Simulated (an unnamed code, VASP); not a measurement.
**SiC in VASP and in the unnamed code**

```
CELL_PARAMETERS angstrom
3.08388 0.00000 0.00000
-1.54194 2.67072 0.00000
0.00000 0.00000 4.92650
ATOMIC_POSITIONS crystal
Si 0.33333 0.66667 0.00460
Si 0.66667 0.33333 0.50460
C 0.33333 0.66667 0.33554
C 0.66667 0.33333 0.83554
```

Alike in both runs: task single point; functional LDA; k mesh 12 × 12 × 6; occupations gaussian, width 0.05 eV; no spin polarisation.

|  | VASP | unnamed code |
| --- | --- | --- |
| version | VASP 6.6.1 | unnamed code |
| potentials or method | VASP PAW LDA potentials, release 64 (Si, C), cutoff 520 eV | scalar-relativistic, plane waves, PAW |
| valence electrons in the cell | 16 | 16 |

```csv
,VASP,unnamed code,unnamed code less VASP
gap on the k mesh at the Fermi level (eV),0.85,0.86,+0.010
least direct gap on the mesh (eV),3.27,3.28,+0.013
pressure (GPa),12.2,11.9,-0.29
"traceless stress, the component that is largest in VASP (GPa)",48.01,48.00,-0.012
rms of the force components (eV/Å),4.355,4.363,+0.0072
```

LDA's correlation is that of Perdew and Zunger in VASP and of Perdew and Wang (1992) in the unnamed code. Atom by atom the forces differ by 0.007 eV/Å (rms over components).

Cost of the runs:

- unnamed code: 9.5 s of wall time on 1 thread of an Arm Neoverse N1, started by `dft run input.yaml --threads 1 --pin off --max-ram 2048MiB --backend cpu --events-out ev --progress --plain --runs-dir out`.

Each time is that of a single run on a shared host, so it is rough. A run may also have computed things that aren't shown. The unnamed code was a development build.
